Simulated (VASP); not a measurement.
# ZnGa3 (Fm-3m) in VASP: notebook, part 2 of 2

VASP 6.6.1. Earlier steps stand in the parts before.

**3. Relaxation of cell and atoms, LDA**

This run uses another cell than the first one, of 16.85 Å³/atom.

The input, INCAR:

```
  PREC = Accurate
  ENCUT = 500
  EDIFF = 1E-7
  ISMEAR = -1
  SIGMA = 0.1
  LREAL = False
  LASPH = True
  NELM = 120
  ALGO = Normal
  ISIF = 3
  LWAVE = False
  LCHARG = False
  GGA = CA
  IBRION = 2
  NSW = 80
  EDIFFG = -0.02
  GGA_COMPAT = False
  NELMIN = 4
```

The input, KPOINTS:

```
Automatic mesh
0
Gamma
  6 6 6
```

The input, POSCAR:

```
ZnGa3
1.0
    0.0000000000      3.2300000000      3.2300000000
    3.2300000000      0.0000000000      3.2300000000
    3.2300000000      3.2300000000      0.0000000000
Zn Ga
1 3
Direct
    0.0000000000      0.0000000000      0.0000000000
    0.5000000000      0.5000000000      0.5000000000
    0.2500000000      0.2500000000      0.2500000000
    0.7500000000      0.7500000000      0.7500000000
```

Potentials or basis: VASP PAW LDA potentials, release 64 (Zn, Ga_d).

Launch:

```console
$ cat potpaw_LDA.64/Zn/POTCAR potpaw_LDA.64/Ga_d/POTCAR > POTCAR
$ mpirun -np 1 vasp_std > vasp.out
```

OUTCAR:

```text
PREC = Accurate
   ENCUT = 500
   EDIFF = 1E-7
   ISMEAR = -1
   LREAL = False
   LASPH = True
   NELM = 120
   ISIF = 3
   GGA = CA
   IBRION = 2
   NSW = 80
   EDIFFG = -0.02
   NELMIN = 4

 ion  position               nearest neighbor table
   1  0.000  0.000  0.000-   4 2.80   4 2.80   4 2.80   3 2.80   3 2.80   3 2.80   4 2.80   3 2.80

   2  0.500  0.500  0.500-   3 2.80   3 2.80   3 2.80   4 2.80   4 2.80   4 2.80   4 2.80   3 2.80

   3  0.250  0.250  0.250-   1 2.80   1 2.80   1 2.80   2 2.80   2 2.80   2 2.80   2 2.80   1 2.80

   4  0.750  0.750  0.750-   2 2.80   2 2.80   2 2.80   1 2.80   1 2.80   1 2.80   2 2.80   1 2.80

  LATTYP: Found a face centered cubic cell.
 ALAT       =     6.4600000000

  Lattice vectors:

 A1 = (   0.0000000000,   3.2300000000,   3.2300000000)
 A2 = (   3.2300000000,   0.0000000000,   3.2300000000)
 A3 = (   3.2300000000,   3.2300000000,   0.0000000000)

Analysis of symmetry for initial positions (statically):
=====================================================================
 Subroutine PRICEL returns:
 Original cell was already a primitive cell.

 Routine SETGRP: Setting up the symmetry group for a
 face centered cubic supercell.

 Subroutine GETGRP returns: Found 48 space group operations
 (whereof 48 operations were pure point group operations)
 out of a pool of 48 trial point group operations.

The static configuration has the point symmetry O_h .

Analysis of symmetry for dynamics (positions and initial velocities):
=====================================================================
 Subroutine PRICEL returns:
 Original cell was already a primitive cell.

 Routine SETGRP: Setting up the symmetry group for a
 face centered cubic supercell.

 Subroutine GETGRP returns: Found 48 space group operations
 (whereof 48 operations were pure point group operations)
 out of a pool of 48 trial point group operations.

The dynamic configuration has the point symmetry O_h .

 Subroutine INISYM returns: Found 48 space group operations
 (whereof 48 operations are pure point group operations),
 and found     1 'primitive' translations

----------------------------------------------------------------------------------------

                                     Primitive cell

  volume of cell :      67.3965

  direct lattice vectors                    reciprocal lattice vectors
     0.000000000  3.230000000  3.230000000    -0.154798762  0.154798762  0.154798762
     3.230000000  0.000000000  3.230000000     0.154798762 -0.154798762  0.154798762
     3.230000000  3.230000000  0.000000000     0.154798762  0.154798762 -0.154798762

  length of vectors
     4.567909806  4.567909806  4.567909806     0.268119320  0.268119320  0.268119320

  position of ions in fractional coordinates (direct lattice)
     0.000000000  0.000000000  0.000000000
     0.500000000  0.500000000  0.500000000
[... 105 lines left out ...]
  energy-cutoff  :      500.00
  volume of cell :       67.40
 maximum number of plane-waves:      1724
 NGX is ok and might be reduce to    36

--------------------------------------- Ionic step        1  -------------------------------------------

 number of electron      51.0000004 magnetization

 Free energy of the ion-electron system (eV)
  ---------------------------------------------------
  ext. energy  EPLUGINS =         0.00000000
  ---------------------------------------------------
  free energy    TOTEN  =       -12.18590152 eV

  energy without entropy =      -12.11307658  energy(sigma->0) =      -12.14948905

------------------------ aborting loop because EDIFF is reached ----------------------------------------

  FORCE on cell =-STRESS in cart. coord.  units (eV):
  Direction    XX          YY          ZZ          XY          YZ          ZX
  --------------------------------------------------------------------------------------
  -------------------------------------------------------------------------------------
  Total       -0.3756809     -0.3756809     -0.3756809     -0.0000000     -0.0000000      0.0000000
  in kB       -8.9308363     -8.9308363     -8.9308363     -0.0000000     -0.0000000      0.0000000
  external PRESSURE =      -8.9308363 kB  Pullay stress =       0.0000000 kB

 VOLUME and BASIS-vectors are now :
 -----------------------------------------------------------------------------
  energy-cutoff  :      500.00
  volume of cell :       67.40
      direct lattice vectors                 reciprocal lattice vectors
     0.000000000  3.230000000  3.230000000    -0.154798762  0.154798762  0.154798762
     3.230000000  0.000000000  3.230000000     0.154798762 -0.154798762  0.154798762
     3.230000000  3.230000000  0.000000000     0.154798762  0.154798762 -0.154798762

 POSITION                                       TOTAL-FORCE (eV/Angst)
 -----------------------------------------------------------------------------------
      0.00000      0.00000      0.00000         0.000000     -0.000000      0.000000
      3.23000      3.23000      3.23000         0.000000     -0.000000      0.000000
      1.61500      1.61500      1.61500        -0.000000     -0.000000     -0.000000
      4.84500      4.84500      4.84500         0.000000      0.000000      0.000000
 -----------------------------------------------------------------------------------
    total drift:                                0.000000      0.000000      0.000000

  FREE ENERGIE OF THE ION-ELECTRON SYSTEM (eV)
  ---------------------------------------------------
  free  energy   TOTEN  =       -12.1859015229 eV

  energy  without entropy=      -12.1130765791  energy(sigma->0) =      -12.14948905

--------------------------------------- Ionic step        2  -------------------------------------------

 number of electron      51.0000017 magnetization

 Free energy of the ion-electron system (eV)
  ---------------------------------------------------
  ext. energy  EPLUGINS =         0.00000000
  ---------------------------------------------------
  free energy    TOTEN  =       -12.18836226 eV

  energy without entropy =      -12.11658628  energy(sigma->0) =      -12.15247427

 E-fermi :   5.3793     XC(G=0): -11.8553

 val. band max:        5.2871375919   @ k =   0.5000   0.3333   0.1667
 cond. band min:       5.3903083742   @ k =   0.3333   0.1667   0.0000
 fundamental gap:      0.1031707823
 Fermi energy:         5.3792679393

 k-point     1 :       0.0000    0.0000    0.0000
  band No.  band energies     occupation
      1      -9.7174      2.00000
      2      -9.7174      2.00000
      3      -9.6507      2.00000
      4      -9.6507      2.00000
      5      -9.6507      2.00000
      6      -9.5973      2.00000
[... 517 lines left out ...]
     29      11.8142      0.00000
     30      12.4385      0.00000

------------------------ aborting loop because EDIFF is reached ----------------------------------------

  FORCE on cell =-STRESS in cart. coord.  units (eV):
  Direction    XX          YY          ZZ          XY          YZ          ZX
  --------------------------------------------------------------------------------------
  -------------------------------------------------------------------------------------
  Total        0.0058362      0.0058362      0.0058362      0.0000000      0.0000000     -0.0000000
  in kB        0.1406428      0.1406428      0.1406428      0.0000000      0.0000000     -0.0000000
  external PRESSURE =       0.1406428 kB  Pullay stress =       0.0000000 kB

 VOLUME and BASIS-vectors are now :
 -----------------------------------------------------------------------------
  energy-cutoff  :      500.00
  volume of cell :       66.48
      direct lattice vectors                 reciprocal lattice vectors
    -0.000000000  3.215364996  3.215364996    -0.155503341  0.155503341  0.155503341
     3.215364996 -0.000000000  3.215364996     0.155503341 -0.155503341  0.155503341
     3.215364996  3.215364996  0.000000000     0.155503341  0.155503341 -0.155503341

 POSITION                                       TOTAL-FORCE (eV/Angst)
 -----------------------------------------------------------------------------------
      3.21536      6.43073      3.21536        -0.000000      0.000000      0.000000
      3.21536      3.21536      3.21536        -0.000000      0.000000      0.000000
      1.60768      1.60768      1.60768        -0.000000     -0.000000      0.000000
      4.82305      4.82305      4.82305         0.000000     -0.000000     -0.000000
 -----------------------------------------------------------------------------------
    total drift:                                0.000000      0.000000      0.000000

  FREE ENERGIE OF THE ION-ELECTRON SYSTEM (eV)
  ---------------------------------------------------
  free  energy   TOTEN  =       -12.1883622593 eV

  energy  without entropy=      -12.1165862823  energy(sigma->0) =      -12.15247427

 reached required accuracy - stopping structural energy minimisation
```

OSZICAR:

```text
N       E                     dE             d eps       ncg     rms          rms(c)
DAV:   1     0.327415532761E+03    0.32742E+03   -0.24904E+04   984   0.311E+03
[... 17 lines left out ...]
DAV:   3    -0.121926563337E+02    0.16884E-01   -0.17966E-02  1164   0.201E+00    0.341E-01
DAV:   4    -0.121887711635E+02    0.38852E-02   -0.19983E-03  1258   0.683E-01    0.852E-02
DAV:   5    -0.121883545023E+02    0.41666E-03   -0.55584E-04  1268   0.439E-01    0.910E-03
DAV:   6    -0.121883610528E+02   -0.65505E-05   -0.10278E-04   978   0.232E-01    0.745E-03
DAV:   7    -0.121883625694E+02   -0.15166E-05   -0.10426E-05  1138   0.459E-02    0.428E-03
DAV:   8    -0.121883623116E+02    0.25781E-06   -0.18836E-06  1040   0.256E-02    0.108E-03
DAV:   9    -0.121883622593E+02    0.52347E-07   -0.66786E-07   966   0.217E-02
   2 F= -.12188362E+02 E0= -.12152474E+02  d E =-.246074E-02
```

CONTCAR:

```text
ZnGa3
   1.00000000000000
    -0.0000000000000000    3.2153649964438364    3.2153649964438364
     3.2153649964438364   -0.0000000000000000    3.2153649964438364
     3.2153649964438364    3.2153649964438364    0.0000000000000000
  Zn              Ga
     1     3
Direct
     1.0000000000000000    0.0000000000000000    1.0000000000000000
     0.5000000000000000    0.5000000000000000    0.5000000000000000
     0.2500000000000000    0.2500000000000000    0.2500000000000000
     0.7500000000000000    0.7500000000000000    0.7500000000000000

  0.00000000E+00  0.00000000E+00  0.00000000E+00
  0.00000000E+00  0.00000000E+00  0.00000000E+00
  0.00000000E+00  0.00000000E+00  0.00000000E+00
  0.00000000E+00  0.00000000E+00  0.00000000E+00
```

Wall time 42 s (1 thread of Intel Xeon Platinum 8375C at 2.90GHz (Ice Lake), shared host); peak memory 0.19 GiB.

What came out:

* Free energy: -12.1884 eV
* Relaxed volume: 16.62 Å³/atom
* Relaxed cell: a = 4.547 Å, b = 4.547 Å, c = 4.547 Å, α = 60.00°, β = 60.00°, γ = 60.00°
* Space group after relaxing (to 0.1 Å): Fm-3m (No. 225)
* Energy gained by relaxing: 0.6 meV/atom
* Ionic steps: 2
* Pressure after relaxing: 0.0 GPa
* Band gap on the k mesh: zero (an odd number of electrons rules out a gap without spin polarisation)

The path:
```
step  energy change (eV)  largest force (eV/Å)  pressure (GPa)  volume (Å³)
   1              0.0000                0.0000           -0.89        67.40
   2             -0.0025                0.0000            0.01        66.48
```

Final structure:
```cif
data_structure
_symmetry_space_group_name_H-M 'P 1'
_symmetry_Int_Tables_number 1
_cell_length_a 4.5472
_cell_length_b 4.5472
_cell_length_c 4.5472
_cell_angle_alpha 60.000
_cell_angle_beta 60.000
_cell_angle_gamma 60.000
_cell_volume 66.48
loop_
_atom_site_label
_atom_site_type_symbol
_atom_site_fract_x
_atom_site_fract_y
_atom_site_fract_z
_atom_site_occupancy
Zn1 Zn 0.00000 0.00000 0.00000 1
Ga1 Ga 0.50000 0.50000 0.50000 1
Ga2 Ga 0.25000 0.25000 0.25000 1
Ga3 Ga 0.75000 0.75000 0.75000 1
```

The gap in the log of VASP goes by the Fermi energy; the results here count the filled bands.